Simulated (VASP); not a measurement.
A run of VASP 6.6.1 is set up as follows.

Contents of INCAR:

```
SYSTEM = Be5Au
PREC = Accurate
ENCUT = 600
EDIFF = 1E-7
ISMEAR = -1
SIGMA = 0.05
LREAL = .FALSE.
LASPH = .TRUE.
NELM = 120
ALGO = Normal
ISIF = 3
LWAVE = .FALSE.
LCHARG = .FALSE.
GGA = CA
IBRION = 2
NSW = 80
EDIFFG = -0.02
GGA_COMPAT = .FALSE.
NELMIN = 4
```

KPOINTS

```
regular mesh
0
G
  5 5 5
  0 0 0
```

File POSCAR:

```
Be5Au
1.0
    0.0000000000      3.0485000000      3.0485000000
    3.0485000000      0.0000000000      3.0485000000
    3.0485000000      3.0485000000      0.0000000000
Be Au
5 1
Direct
    0.6250000000      0.6250000000      0.6250000000
    0.1250000000      0.6250000000      0.6250000000
    0.6250000000      0.6250000000      0.1250000000
    0.6250000000      0.1250000000      0.6250000000
    0.2500000000      0.2500000000      0.2500000000
    0.0000000000      0.0000000000      0.0000000000
```

Potentials or basis: VASP PAW LDA potentials, release 64 (Be, Au).

Run with:

```sh
$ cat potpaw_LDA.64/Be/POTCAR potpaw_LDA.64/Au/POTCAR > POTCAR
$ mpirun -np 1 vasp_std > vasp.out
```

Q: Predict the band gap on the k mesh.

A: Zero (an odd number of electrons rules out a gap without spin polarisation).

Q: Estimate the space group after relaxing (to 0.1 Å).

A: F-43m (No. 216).

Q: Predict the relaxed volume.

A: 9.07 Å³/atom.

Q: Estimate the relaxed cell.

A: a = 4.254 Å, b = 4.254 Å, c = 4.254 Å, α = 60.00°, β = 60.00°, γ = 60.00°.

The path:
```csv
step,energy change (eV),largest force (eV/Å),pressure (GPa),volume (Å³)
1,0.0000,0.0181,-5.74,56.66
2,-0.0388,0.0238,1.47,53.93
3,-0.0411,0.0227,0.00,54.43
4,-0.0411,0.0228,0.13,54.39
5,-0.0412,0.0021,-0.03,54.45
```

Caveat: spin-orbit coupling is left out, which moves the levels of the heavy elements. LDA usually gives volumes a few per cent too small.

Time and hardware: the LDA cell relaxation behind this (6 atoms in its input) took 46 s on one MPI rank of Intel Xeon 8481C. The host was shared with other jobs.
